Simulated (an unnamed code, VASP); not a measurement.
# Ta4H3: VASP beside the unnamed code

```
Ta H
1.0
     5.61018    0.00000    0.00000
     0.00000    5.61018    0.00000
     0.00000    0.00000    2.83481
Ta H
4 3
Direct
  0.74986 0.74986 0.50000
  0.25014 0.25014 0.50000
  0.74986 0.25014 0.50000
  0.25014 0.74986 0.50000
  0.00000 0.50000 0.49029
  0.50000 0.00000 0.50971
  0.50000 0.50000 0.00000
```

Alike in both runs: functional PBE; k mesh 3 × 3 × 5; occupations gaussian, width 0.2 eV; no spin polarisation.

The unnamed code relaxed the structure, and its values are those at the end. VASP's run is a single point on that final structure, the one shown.

|  | VASP | unnamed code |
| --- | --- | --- |
| version | VASP 6.6.1 | unnamed code |
| potentials or method | VASP PAW PBE potentials, release 64 (Ta_pv, H) | scalar-relativistic, plane waves, PAW |
| plane-wave cutoff (eV) | 500 | 420 |
| valence electrons in the cell | 47 | 55 |

The unnamed code gave:

| Property | Result |
| --- | --- |
| gap on the k mesh at the Fermi level (eV) | none |
| pressure (GPa) | 0.0 |
| rms of the force components (eV/Å) | 0.006 |

Task: What did VASP give for the same quantities?

Result: gap on the k mesh at the Fermi level (eV): none; pressure (GPa): 0.1; rms of the force components (eV/Å): 0.007.

A gap of «none» marks a metal or a gap that the smearing closes. The functional is the same, so the differences come from potentials, cutoffs and numerics. VASP's potentials hold 47 valence electrons a cell and the unnamed code's 55, so a difference there can come from the potentials and not from the codes.

The k mesh is coarse, so the values compare programs but aren't converged. Neither program's run includes spin-orbit coupling.

Run times:

- unnamed code: 24 s of wall time on 1 thread of an Intel Xeon Platinum 8488C (Sapphire Rapids), started by `dft run input.yaml --threads 1 --pin off --max-ram 2560MiB --backend cpu --events-out ev --progress --plain --runs-dir out`.

Each time is that of a single run on a host shared with other jobs, which can slow it. The unnamed code's time covers its whole relaxation, of 11 steps. The unnamed code was a development build. These times show the scale of the cost.
